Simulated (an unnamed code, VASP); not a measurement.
**Sn3PdO8 in VASP and in the unnamed code**

File INCAR:

```
SYSTEM = Sn3PdO8
PREC     = Accurate       ! precision mode
ENCUT    = 700            ! plane-wave cutoff, eV
EDIFF    = 1E-6           ! SCF threshold, eV
ISMEAR   = 0              ! smearing method
SIGMA    = 0.05           ! smearing width, eV
LREAL    = .False.        ! projectors in reciprocal space
LASPH    = .True.         ! aspherical terms in the spheres
NELM     = 200            ! most SCF steps
ALGO     = Normal         ! electronic algorithm
ISIF     = 2              ! what is computed and relaxed
LWAVE    = .False.        ! write WAVECAR
LCHARG   = .True.         ! write CHGCAR
LMAXMIX  = 4              ! l up to which the mixer works
LDAU     = .True.         ! DFT+U
LDAUTYPE = 2            
LDAUL    = 2 -1 -1        ! shell
LDAUU    = 2 0 0          ! U, eV
LDAUJ    = 0 0 0        
LDAUPRINT= 1            
GGA      = PS             ! functional
LELF     = .True.         ! ELF
LVHAR    = .True.       
NBANDS   = 66             ! bands
GGA_COMPAT= .False.
```

Contents of KPOINTS:

```
regular mesh
0
Gamma
  4 4 3
  0 0 0
```

The input POSCAR:

```
Sn3PdO8
1.0
    4.7373500000      0.0000000000      0.0000000000
    0.0000000000      4.7373500000      0.0000000000
    0.0000000000      0.0000000000      6.3728000000
Pd Sn O
1 3 8
Direct
    0.0000000000      0.0000000000      1.0000000000
    0.0000000000      0.0000000000      0.5000000000
    0.5000000000      0.5000000000      0.2463965786
    0.5000000000      0.5000000000      0.7536034214
    0.3002803001      0.3002803001      1.0000000000
    0.3083640033      0.3083640033      0.5000000000
    0.1897046375      0.8102953625      0.2440860549
    0.1897046375      0.8102953625      0.7559139451
    0.6997196999      0.6997196999      1.0000000000
    0.6916359967      0.6916359967      0.5000000000
    0.8102953625      0.1897046375      0.2440860549
    0.8102953625      0.1897046375      0.7559139451
```

Input for the unnamed code:

```yaml
crystal:
  lattice:
    - [4.73735, 0.0, 0.0]
    - [0.0, 4.73735, 0.0]
    - [0.0, 0.0, 6.3728]
  atoms:
    - { symbol: Pd, position: [0.0, 0.0, 1.0] }
    - { symbol: Sn, position: [0.0, 0.0, 0.5] }
    - { symbol: Sn, position: [0.5, 0.5, 0.2463965786] }
    - { symbol: Sn, position: [0.5, 0.5, 0.7536034214] }
    - { symbol: O, position: [0.3002803001, 0.3002803001, 1.0] }
    - { symbol: O, position: [0.3083640033, 0.3083640033, 0.5] }
    - { symbol: O, position: [0.1897046375, 0.8102953625, 0.2440860549] }
    - { symbol: O, position: [0.1897046375, 0.8102953625, 0.7559139451] }
    - { symbol: O, position: [0.6997196999, 0.6997196999, 1.0] }
    - { symbol: O, position: [0.6916359967, 0.6916359967, 0.5] }
    - { symbol: O, position: [0.8102953625, 0.1897046375, 0.2440860549] }
    - { symbol: O, position: [0.8102953625, 0.1897046375, 0.7559139451] }
basis:
  ecutwfc: 420
  ecutrho_ratio: 4
kpoints:
  mp_grid: { grid: [4, 4, 3] }
hamiltonian:
  xc: pbesol
  hubbard: { sites: [{ site: 0, l: d, u_eff: 2.0 }] }
scf:
  occupations: { method: gaussian, width: 0.05 }
  lower_state_search: "off"
  max_iter: 150
output:
  forces: true
  stress: true
  eigenvalues: true
  populations: true
  hubbard: { sites: [{ site: 0, l: d }] }
```

Alike in both runs: task single point; functional PBEsol; k mesh 4 × 4 × 3; occupations gaussian, width 0.05 eV; no spin polarisation; Hubbard terms Pd d U = 2.0 eV.

```csv
,VASP,unnamed code
version,VASP 6.6.1,unnamed code
potentials or method,"VASP PAW PBE potentials, release 64 (Pd_sv_GW, Sn_d, O)","scalar-relativistic, plane waves, PAW"
plane-wave cutoff (eV),700,420
valence electrons in the cell,108,108
```

The unnamed code gave:

- gap on the k mesh at the Fermi level (eV): 0.62
- least direct gap on the mesh (eV): 0.63
- pressure (GPa): -2.2
- traceless stress, the component that is largest in VASP (GPa): 0.98
- rms of the force components (eV/Å): 0.003

Question: Estimate VASP's values.

Answer: gap on the k mesh at the Fermi level (eV): 0.68; least direct gap on the mesh (eV): 0.69; pressure (GPa): -2.1; traceless stress, the component that is largest in VASP (GPa): 1.12; rms of the force components (eV/Å): 0.044.

VASP's potentials were made for PBE, not for PBEsol. The programs project onto different local orbitals, so the same U acts differently, and such runs can settle in different states. Atom by atom the forces differ by 0.044 eV/Å (rms over components).

Run times:

|  | VASP | unnamed code |
| --- | --- | --- |
| wall time | not given | 2.3 s |
| run on | 1 core | 8 threads |
| processor | AMD EPYC 7R43 (Zen 3) | Arm Neoverse V2 |
| launch command | `mpirun -np 1 vasp_std > vasp.out` | `dft run input.yaml --threads 8 --pin off --max-ram 16384MiB --backend cpu --events-out ev --progress --plain --runs-dir out` |

Each run was timed once on a shared host, so it is rough. A run may also have computed things that aren't shown. The unnamed code was a development build.
